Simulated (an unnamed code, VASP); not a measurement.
Given: the input of a run of the unnamed code on AlAs.

Contents of input.yaml:

```yaml
crystal:
  lattice:
    - [0.0, 2.8304, 2.8304]
    - [2.8304, 0.0, 2.8304]
    - [2.8304, 2.8304, 0.0]
  atoms:
    - { symbol: As, position: [0.75, 0.75, 0.75] }
    - { symbol: Al, position: [0.0, 0.0, 0.0] }
kpoints:
  mp_grid: { grid: [8, 8, 8] }
scf:
  occupations: { method: gaussian, width: 0.027 }
hamiltonian:
  xc: pbe
  pseudopotentials: { kind: all_electron, lapw: { basis_error: 0.001 } }
output:
  forces: true
  stress: true
  eigenvalues: true
```

Potentials or basis: all-electron LAPW, scalar-relativistic.

Run with:

```console
$ dft run input.yaml --threads 1 --pin off --max-ram 3072MiB --backend cpu --events-out ev --progress --plain --runs-dir out
```

Problem. Set up the same calculation for VASP 6.6.1. Potentials there: VASP PAW PBE potentials, release 64 (As, Al).

Solution. As run (the cutoff follows the program's own potentials):

File INCAR:

```
SYSTEM = AlAs
ALGO = Normal ; EDIFF = 1E-6
ENCUT = 500 ; GGA = PE
GGA_COMPAT = .False. ; ISIF = 2
ISMEAR = 0 ; LASPH = .True.
LCHARG = .False. ; LREAL = .False.
LWAVE = .False. ; NBANDS = 11
NELM = 120 ; PREC = Accurate
SIGMA = 0.027000000000000003
```

File KPOINTS:

```
k-points
0
Gamma
  8 8 8
  0 0 0
```

Contents of POSCAR:

```
AlAs
1.0
    0.0000000000      2.8304000000      2.8304000000
    2.8304000000      0.0000000000      2.8304000000
    2.8304000000      2.8304000000      0.0000000000
As Al
1 1
Direct
    0.7500000000      0.7500000000      0.7500000000
    0.0000000000      0.0000000000      0.0000000000
```

Potentials or basis: VASP PAW PBE potentials, release 64 (As, Al).

Command:

```sh
$ cat potpaw_PBE.64/As/POTCAR potpaw_PBE.64/Al/POTCAR > POTCAR
$ mpirun -np 1 vasp_std > vasp.out
```

Both were run:

|  | VASP | unnamed code | unnamed code less VASP |
| --- | --- | --- | --- |
| gap on the k mesh at the Fermi level (eV) | 1.43 | 1.44 | +0.008 |
| least direct gap on the mesh (eV) | 2.06 | 2.05 | -0.008 |
| pressure (GPa) | 2.8 | 2.6 | -0.20 |

The unnamed code ran all-electron here, and VASP with PAW potentials.

Run times:

|  | unnamed code | VASP |
| --- | --- | --- |
| wall time | 10 s | not given |
| run on | 1 thread | 1 core |
| processor | Arm Neoverse V1 | AMD EPYC 9R45 (Zen 5) |
| launch command | `dft run input.yaml --threads 1 --pin off --max-ram 3072MiB --backend cpu --events-out ev --progress --plain --runs-dir out` | `mpirun -np 1 vasp_std > vasp.out` |

Each time is that of a single run on a host shared with other jobs, which can slow it. A time includes anything else that the run computed. The unnamed code was a development build.
